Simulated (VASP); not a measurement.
Input of a VASP 6.6.1 run:

File INCAR:

```
PREC = Accurate
ENCUT = 520
EDIFF = 1E-7
ISMEAR = 0
SIGMA = 0.15
LREAL = F
LASPH = T
NELM = 150
ALGO = Normal
ISIF = 2
LWAVE = F
LCHARG = F
ISPIN = 2
MAGMOM = 0 0 0 1 0 0 0 0
LORBIT = 11
LMAXMIX = 4
GGA = PE
NBANDS = 50
```

The input KPOINTS:

```
regular mesh
0
Gamma
  3 3 3
```

Contents of POSCAR:

```
Zn3CuS4
1.0
    0.0000000000      5.0557384590      5.0557384590
    5.0557384590      0.0000000000      5.0557384590
    5.0557384590      5.0557384590      0.0000000000
Zn Cu S
3 1 4
Direct
    0.5000000000      0.5000000000      0.5000000000
    0.0000000000      0.0000000000      0.0000000000
    0.2500000000      0.2500000000      0.2500000000
    0.7500000000      0.7500000000      0.7500000000
    0.8727965893      0.8727965893      0.8727965893
    0.8727965893      0.8727965893      0.3816102320
    0.8727965893      0.3816102320      0.8727965893
    0.3816102320      0.8727965893      0.8727965893
```

Potentials or basis: VASP PAW PBE potentials, release 64 (Zn, Cu, S).

Command:

```console
$ cat potpaw_PBE.64/Zn/POTCAR potpaw_PBE.64/Cu/POTCAR potpaw_PBE.64/S/POTCAR > POTCAR
$ mpirun -np 1 vasp_std > vasp.out
```

Question: What does it give for the net moment?

Answer: 1.74 μB per cell.

Question: What does it give for the largest force?

Answer: 0.007 eV/Å.

Forces on the atoms (eV/Å):
```
Zn   0.000  0.000  0.000
Zn   0.000  0.000  0.000
Zn   0.000  0.000  0.000
Cu   0.000  0.000  0.000
S    0.004  0.004  0.004
S   -0.004 -0.004  0.004
S   -0.004  0.004 -0.004
S    0.004 -0.004 -0.004
```

Caveat: a moment this small can come from the mesh or the smearing; a cell with one magnetic atom can't hold antiferromagnetic order, which such compounds often take.

Time and hardware: the PBE single point behind this (8 atoms in its input) took 3.2 min (wall time) on one MPI rank of AMD EPYC 9R45 (Zen 5). The host was shared with other jobs, which can slow a run.
